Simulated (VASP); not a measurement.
# Si3Ge (R3m) in VASP: single point with r2SCAN

Aim: the single point of Si3Ge with r2SCAN.

All numbers are computed with VASP 6.6.1; they aren't measurements. Logs are shortened: lines on timing, memory, paths and dates and some standing lists are left out, and cuts for length are marked.

## Step 1: The cell of the first run

The structure is trigonal, space group R3m (No. 160). The conventional cell has a = 3.856 Å, b = 3.856 Å, c = 18.878 Å, α = 90.00°, β = 90.00°, γ = 120.00°. Si (site symmetry 3m) has 3 Si at 2.35 Å and 1 Ge at 2.39 Å within 3.1 Å. Si (site symmetry 3m) has 1 Si at 2.34 Å and 3 Ge at 2.37 Å within 3.1 Å. Si (site symmetry 3m) has 4 Si at 2.34 to 2.35 Å within 3.1 Å. Within 3.1 Å of Ge (site symmetry 3m) lie 4 Si at 2.37 to 2.39 Å.

## Step 2: Single point, r2SCAN (strain -0.8%)

Contents of POSCAR:

```
Si3Ge
1.0
    1.9278885880      1.1130669952      6.2927762675
   -1.9278885880      1.1130669952      6.2927762675
    0.0000000000     -2.2261339905      6.2927762675
Si Ge
3 1
Direct
    1.0013340882      0.0013340882      0.0013340882
    0.4987072457      0.4987072457      0.4987072457
    0.3749746944      0.3749746944      0.3749746944
    0.8749839718      0.8749839718      0.8749839718
```

Contents of INCAR.step1:

```
ALGO = Normal
EDIFF = 1E-4
ENCUT = 520
GGA = PE
ISMEAR = 0
LASPH = T
LCHARG = F
LREAL = F
LWAVE = T
NBANDS = 21
NELM = 100
PREC = Accurate
SIGMA = 0.01
```

Contents of INCAR.step2:

```
ALGO = Normal
EDIFF = 1E-6
ENCUT = 520
ISIF = 2
ISMEAR = 0
ISTART = 1
LASPH = T
LCHARG = F
LMIXTAU = T
LREAL = F
LWAVE = F
METAGGA = R2SCAN
NBANDS = 21
NELM = 100
PREC = Accurate
SIGMA = 0.01
```

Contents of KPOINTS:

```
k-points
0
Gamma
  8 8 8
```

Potentials or basis: VASP PAW PBE potentials, release 64 (Si, Ge_d).

Run with:

```
$ cat potpaw_PBE.64/Si/POTCAR potpaw_PBE.64/Ge_d/POTCAR > POTCAR
$ cp INCAR.step1 INCAR
$ mpirun -np 1 vasp_std > vasp.out
$ cp INCAR.step2 INCAR
$ mpirun -np 1 vasp_std > vasp.out
```

OUTCAR:

```text
EDIFF = 1E-6
   ENCUT = 520
   ISIF = 2
   ISMEAR = 0
   ISTART = 1
   LASPH = T
   LREAL = F
   METAGGA = R2SCAN
   NELM = 100
   PREC = Accurate

 ion  position               nearest neighbor table
   1  0.001  0.001  0.001-   3 2.35   3 2.35   3 2.35   4 2.39
   2  0.499  0.499  0.499-   3 2.34   4 2.37   4 2.37   4 2.37
   3  0.375  0.375  0.375-   2 2.34   1 2.35   1 2.35   1 2.35
   4  0.875  0.875  0.875-   2 2.37   2 2.37   2 2.37   1 2.39

  LATTYP: Found a trigonal (rhomboedric) cell.
 ALAT       =     6.6749311379
 COS(alpha) =     0.8331599615

  Lattice vectors:

 A1 = (   1.9278885880,   1.1130669952,   6.2927762675)
 A2 = (  -1.9278885880,   1.1130669952,   6.2927762675)
 A3 = (   0.0000000000,  -2.2261339905,   6.2927762675)

Analysis of symmetry for initial positions (statically):
=====================================================================
 Subroutine PRICEL returns:
 Original cell was already a primitive cell.

 Routine SETGRP: Setting up the symmetry group for a
 trigonal (rhombohedral) supercell.

 Subroutine GETGRP returns: Found  6 space group operations
 (whereof  6 operations were pure point group operations)
 out of a pool of 12 trial point group operations.

The static configuration has the point symmetry C_3v.

Analysis of symmetry for dynamics (positions and initial velocities):
=====================================================================
 Subroutine PRICEL returns:
 Original cell was already a primitive cell.

 Routine SETGRP: Setting up the symmetry group for a
 trigonal (rhombohedral) supercell.

 Subroutine GETGRP returns: Found  6 space group operations
 (whereof  6 operations were pure point group operations)
 out of a pool of 12 trial point group operations.

The dynamic configuration has the point symmetry C_3v.

 Subroutine INISYM returns: Found  6 space group operations
 (whereof  6 operations are pure point group operations),
 and found     1 'primitive' translations

----------------------------------------------------------------------------------------

                                     Primitive cell

  volume of cell :      81.0208

[... 82 lines left out ...]
 SYSTEM =  unknown system
   PREC   = accura    normal or accurate (medium, high low for compatibility)
   ISTART =      1    job   : 0-new  1-cont  2-samecut
   ICHARG =      0    charge: 1-file 2-atom 10-const
   ISPIN  =      1    spin polarized calculation?
   LNONCOLLINEAR =      F non collinear calculations
   LSORBIT =      F    spin-orbit coupling
   LASPH  =      T    aspherical Exc in radial PAW
   ENCUT  =  520.0 eV  38.22 Ry    6.18 a.u.  12.41 12.41 12.41*2*pi/ulx,y,z
   NELM   =    100;   NELMIN=  2; NELMDL=  0     # of ELM steps
   EDIFF  = 0.1E-05   stopping-criterion for ELM
   LREAL  =      F    real-space projection
   EDIFFG = 0.1E-04   stopping-criterion for IOM
   NSW    =      0    number of steps for IOM
   IBRION =     -1    ionic relax: 0-MD 1-quasi-New 2-CG
   NFREE  =      0    steps in history (QN), initial steepest desc. (CG)
   ISIF   =      2    stress and relaxation
   ISYM   =      2    0-nonsym 1-usesym 2-fastsym
   POTIM  = 0.5000    time-step for ionic-motion
   TEBEG  =    0.0;   TEEND  =   0.0 temperature during run
   PSTRESS=    0.0 pullay stress
   NELECT =      26.0000    total number of electrons
   NUPDOWN=      -1.0000    fix difference up-down
   EMIN   =  10.00;   EMAX   =-10.00  energy-range for DOS
   EFERMI =   0.00;   METHOD = LEGACY
   ISMEAR =     0;   SIGMA  =   0.01  broadening in eV -4-tet -1-fermi 0-gaus
   EFERMI_NEDOS =   21; number of points for ismear=-14 and -15
   IALGO  =     38    algorithm
   IMIX   =      4    mixing-type and parameters
     AMIX     =   0.40;   BMIX     =  1.00
     AMIX_MAG =   1.60;   BMIX_MAG =  1.00
  volume/ion in A,a.u.               =      20.26       136.69
  Fermi-wavevector in a.u.,A,eV,Ry     =   1.120814  2.118032 17.091976  1.256225
  Thomas-Fermi vector in A             =   2.257464
   LORBIT       =      0    0 simple, 1 ext, 2 COOP (PROOUT), +10 PAW based schemes
   METAGGA = R2SCAN    functional components
   LHFCALC =     F    Hartree Fock is set to
   AEXX    =    0.0000 exact exchange contribution
   IVDW    =     0    specifies the selected vdW correction
   LEPSILON=     F    determine dielectric tensor
   LRPA    =     F    only Hartree local field effects (RPA)
 non-spin polarized calculation
 Gauss-broadening in eV      SIGMA  =   0.01
  energy-cutoff  :      520.00
  volume of cell :       81.02
 maximum number of plane-waves:      2195
 NGX is ok and might be reduce to    50
   NGX = 25   NGY = 25   NGZ = 25

 number of electron      26.0000007 magnetization

 Free energy of the ion-electron system (eV)
  ---------------------------------------------------
  ext. energy  EPLUGINS =         0.00000000
  ---------------------------------------------------
  free energy    TOTEN  =       -40.14464637 eV

  energy without entropy =      -40.14464637  energy(sigma->0) =      -40.14464637

 E-fermi :   5.8402     XC(G=0): -10.2114

 val. band max:        5.7144018488   @ k =   0.0000   0.0000   0.0000
 cond. band min:       6.4517765095   @ k =  -0.3750  -0.3750   0.2500
 fundamental gap:      0.7373746608
 Fermi energy:         5.8402149508

 k-point     1 :       0.0000    0.0000    0.0000
  band No.  band energies     occupation
      1     -19.1777      2.00000
      2     -19.1732      2.00000
      3     -19.1732      2.00000
      4     -19.1390      2.00000
      5     -19.1390      2.00000
      6      -7.2145      2.00000
[... 565 lines left out ...]
     20      11.6474      0.00000
     21      12.9711      0.00000

 [... further k-points ...]
[... 5 lines left out ...]
  --------------------------------------------------------------------------------------
  -------------------------------------------------------------------------------------
  Total        1.0329079      1.0329079      1.0273554      0.0000000     -0.0000000      0.0000000
  in kB       20.4256266     20.4256266     20.3158265      0.0000000     -0.0000000      0.0000000
  external PRESSURE =      20.3890265 kB  Pullay stress =       0.0000000 kB

 VOLUME and BASIS-vectors are now :
 -----------------------------------------------------------------------------
  energy-cutoff  :      520.00
  volume of cell :       81.02
      direct lattice vectors                 reciprocal lattice vectors
     1.927888588  1.113066995  6.292776267     0.259351087  0.149736420  0.052970791
    -1.927888588  1.113066995  6.292776267    -0.259351087  0.149736420  0.052970791
     0.000000000 -2.226133991  6.292776267     0.000000000 -0.299472839  0.052970790

 POSITION                                       TOTAL-FORCE (eV/Angst)
 -----------------------------------------------------------------------------------
      0.00000     -0.00000      0.02519         0.000000     -0.000000      0.015935
      0.00000     -0.00000      9.41476         0.000000      0.000000     -0.015620
      0.00000     -0.00000      7.07890         0.000000     -0.000000      0.000065
      0.00000     -0.00000     16.51824         0.000000      0.000000     -0.000380
 -----------------------------------------------------------------------------------
    total drift:                                0.000000      0.000000     -0.001957

  FREE ENERGIE OF THE ION-ELECTRON SYSTEM (eV)
  ---------------------------------------------------
  free  energy   TOTEN  =       -40.1446463666 eV

  energy  without entropy=      -40.1446463666  energy(sigma->0) =      -40.14464637
```

OSZICAR.step1:

```text
N       E                     dE             d eps       ncg     rms          rms(c)
DAV:   1     0.159526313641E+03    0.15953E+03   -0.11886E+04  3341   0.202E+03
DAV:   2     0.162792937297E+01   -0.15790E+03   -0.15008E+03  3003   0.551E+02
DAV:   3    -0.201795611753E+02   -0.21807E+02   -0.21606E+02  3293   0.107E+02
DAV:   4    -0.209937615912E+02   -0.81420E+00   -0.81361E+00  3349   0.219E+01
DAV:   5    -0.210133466964E+02   -0.19585E-01   -0.19584E-01  3562   0.377E+00    0.647E+00
DAV:   6    -0.207855944600E+02    0.22775E+00   -0.12012E-01  3160   0.195E+00    0.392E+00
DAV:   7    -0.206822831927E+02    0.10331E+00   -0.22530E-01  3082   0.245E+00    0.260E-01
DAV:   8    -0.206842310249E+02   -0.19478E-02   -0.15010E-02  3305   0.971E-01    0.167E-01
DAV:   9    -0.206851707269E+02   -0.93970E-03   -0.18296E-03  3138   0.200E-01    0.747E-02
DAV:  10    -0.206852322804E+02   -0.61553E-04   -0.76204E-05  2273   0.621E-02
   1 F= -.20685232E+02 E0= -.20685232E+02  d E =-.129407E-31
```

It took 13 min on 1 thread of Intel Xeon Platinum 8259CL at 2.50GHz (Skylake/Cascade Lake), shared host; peak memory 0.44 GiB.

Results:

```yaml
Free_energy: -40.1446 eV
Pressure: 2.0 GPa
Largest_force: 0.016 eV/Å
Band_gap_on_the_k_mesh: 0.74 eV (least direct gap 1.54 eV)
```

Forces on the atoms (eV/Å):
```
Si   0.000  0.000  0.016
Si   0.000  0.000 -0.016
Si   0.000  0.000  0.000
Ge   0.000  0.000  0.000
```

Caveat: the cell differs from its parent crystal (strain -0.8%); the PAW data sets were made with another functional, which shifts forces and pressure a little.
